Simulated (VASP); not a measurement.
Wanted: the native input for a VASP 6.6.1 run.

```
Task                   : single point
Functional             : PBE
Dispersion             : D3(BJ)
Potentials or basis    : VASP PAW PBE potentials, release 64 (C)
Cutoff                 : 520 eV
k mesh                 : 15 × 15 × 1
Occupations            : gaussian, width 0.1 eV
Spin                   : no spin polarisation
Dipole correction      : yes
Further INCAR settings : ALGO = Normal; EDIFF = 1e-06; NBANDS = 16; NELMDL = -8
```

The structure of C lies in POSCAR:

```
C
1.0
    2.4656524409      0.0000000000      0.0000000000
   -1.2328262205      2.1353176508      0.0000000000
    0.0000000000      0.0000000000     17.5000663883
C
4
Direct
    0.6666666667      0.3333333333      0.2571437784
    0.3333333333      0.6666666667      0.2571418816
    0.6666666667      0.6666666667      0.4634306070
    1.0000000000      0.3333333333      0.4634287102
```

These files were run (other wordings do the same):

INCAR

```
PREC = Accurate ; ENCUT = 520
EDIFF = 1E-6 ; ISMEAR = 0
SIGMA = 0.1 ; LREAL = False
LASPH = True ; NELM = 120
ALGO = Normal ; ISIF = 2
LWAVE = False ; LCHARG = False
LDIPOL = True ; IDIPOL = 3
DIPOL = 0.5 0.5 0.360 ; GGA = PE
IVDW = 12 ; NBANDS = 16
GGA_COMPAT = False ; NELMDL = -8
```

KPOINTS

```
regular mesh
0
Gamma
  15 15 1
```

Potentials or basis: VASP PAW PBE potentials, release 64 (C).

Run with:

```bash
$ cat potpaw_PBE.64/C/POTCAR > POTCAR
$ mpirun -np 1 vasp_std > vasp.out
```

It gave:

| Quantity | Value |
| --- | --- |
| Largest force | 0.017 eV/Å |
| Dispersion energy per atom | -0.114 eV |

It took 2.6 min on 1 thread of Intel Xeon 8481C, on a shared host, peak memory 0.24 GiB.
